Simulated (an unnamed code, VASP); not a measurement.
**Two plane-wave programs on ScAlSbP3**

```
Sc Al Sb P
1.0
     4.22392    0.00000    0.00000
     0.00000    4.22392    0.00000
     0.00000    0.00000    8.13486
Sc Al Sb P
1 1 1 3
Direct
  0.00000 0.00000 0.00000
  0.50000 0.50000 0.50000
  0.50000 0.50000 0.00000
  0.00000 0.50000 0.50000
  0.50000 0.00000 0.50000
  0.00000 0.00000 0.50000
```

Alike in both runs: task single point; functional PBE; k mesh 4 × 4 × 2; occupations gaussian, width 0.1 eV; no spin polarisation.

```csv
,VASP,unnamed code
version,VASP 6.6.1,unnamed code
potentials or method,"VASP PAW PBE potentials, release 64 (Sc_sv, Al, Sb, P)","scalar-relativistic, plane waves, PAW"
plane-wave cutoff (eV),520,420
valence electrons in the cell,34,44
```

VASP gave:

```
gap on the k mesh at the Fermi level (eV)                     : none
pressure (GPa)                                                : 15.7
traceless stress, the component that is largest in VASP (GPa) : -17.67
```

**Question.** Which values does the unnamed code return?

**Answer.** gap on the k mesh at the Fermi level (eV): none; pressure (GPa): 15.8; traceless stress, the component that is largest in VASP (GPa): -17.79.

A gap of «none» marks a metal or a gap that the smearing closes. The functional is the same, so the differences come from potentials, cutoffs and numerics. VASP's potentials hold 34 valence electrons a cell and the unnamed code's 44, so a difference there can come from the potentials and not from the codes.

The k mesh is coarse, so the values compare programs but aren't converged. Neither program's run includes spin-orbit coupling.

Cost of the runs:

|  | VASP | unnamed code |
| --- | --- | --- |
| wall time | not given | 2 s |
| run on | 1 core | 1 thread |
| processor | Intel Xeon 6975P-C | Intel Xeon 6975P-C (Granite Rapids) |
| launch command | `mpirun -np 1 vasp_std > vasp.out` | `dft run input.yaml --threads 1 --pin off --max-ram 2560MiB --backend cpu --events-out ev --progress --plain --runs-dir out` |

Each run was timed once on a host shared with other jobs, which can slow it. A time includes anything else that the run computed. The unnamed code was a development build. These times show the scale of the cost.
